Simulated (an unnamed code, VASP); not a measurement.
# Two plane-wave programs on Ta

POSCAR

```
Ta
1.0
   -1.9062635129      1.9062635129      1.2390712834
    1.9062635129     -1.9062635129      1.2390712834
    1.9062635129      1.9062635129     -1.2390712834
Ta
1
Direct
    0.0000000000      0.0000000000      0.0000000000
```

Contents of INCAR.step1:

```
PREC = Accurate
ENCUT = 520
ISMEAR = 0
SIGMA = 0.15
LREAL = False
LASPH = True
NELM = 60
NBANDS = 12
GGA = PE
ALGO = Normal
EDIFF = 1E-4
LWAVE = True
LCHARG = False
```

INCAR.step2

```
PREC = Accurate
ENCUT = 520
EDIFF = 1E-6
ISMEAR = 0
SIGMA = 0.15
LREAL = False
LASPH = True
NELM = 60
ALGO = Normal
ISIF = 2
LWAVE = False
LCHARG = False
METAGGA = R2SCAN
LMIXTAU = True
NBANDS = 12
ISTART = 1
```

File KPOINTS:

```
regular mesh
0
Gamma
  22 22 22
```

Input for the unnamed code:

```yaml
crystal:
  lattice:
    - [-1.9062635129, 1.9062635129, 1.2390712834]
    - [1.9062635129, -1.9062635129, 1.2390712834]
    - [1.9062635129, 1.9062635129, -1.2390712834]
  atoms:
    - { symbol: Ta, position: [0.0, 0.0, 0.0] }
basis:
  ecutwfc: 500
kpoints:
  mp_grid: { grid: [22, 22, 22] }
hamiltonian:
  xc: r2scan
scf:
  occupations: { method: gaussian, width: 0.15 }
output:
  forces: true
  stress: true
  eigenvalues: true
```

Alike in both runs: task single point; functional r2SCAN; k mesh 22 × 22 × 22; occupations gaussian, width 0.15 eV; no spin polarisation.

|  | VASP | unnamed code |
| --- | --- | --- |
| version | VASP 6.6.1 | unnamed code |
| potentials or method | VASP PAW PBE potentials, release 64 (Ta_pv) | scalar-relativistic, plane waves, PAW |
| plane-wave cutoff (eV) | 520 | 500 |
| valence electrons in the cell | 11 | 13 |

|  | VASP | unnamed code | unnamed code less VASP |
| --- | --- | --- | --- |
| gap on the k mesh at the Fermi level (eV) | none | none | - |
| pressure (GPa) | 14.3 | 13.5 | -0.84 |
| traceless stress, the component that is largest in VASP (GPa) | 25.95 | 25.66 | -0.294 |

VASP's potentials were made for PBE, not for r2SCAN. A gap of «none» marks a metal or a gap that the smearing closes. VASP's potentials hold 11 valence electrons a cell and the unnamed code's 13, so a difference there can come from the potentials and not from the codes.

Neither program's run includes spin-orbit coupling.

Cost of the runs:

|  | unnamed code | VASP |
| --- | --- | --- |
| wall time | 21 s | not given |
| run on | 1 thread | 1 core |
| processor | Arm Neoverse V1 | AMD EPYC 7R13 |
| launch command | `dft run input.yaml --threads 1 --pin off --max-ram 2560MiB --backend cpu --events-out ev --progress --plain --runs-dir out` | `mpirun -np 1 vasp_std > vasp.out` |

Each run was timed once on a shared host, so it is rough. A run may also have computed things that aren't shown. The unnamed code was a development build. These times show the scale of the cost.
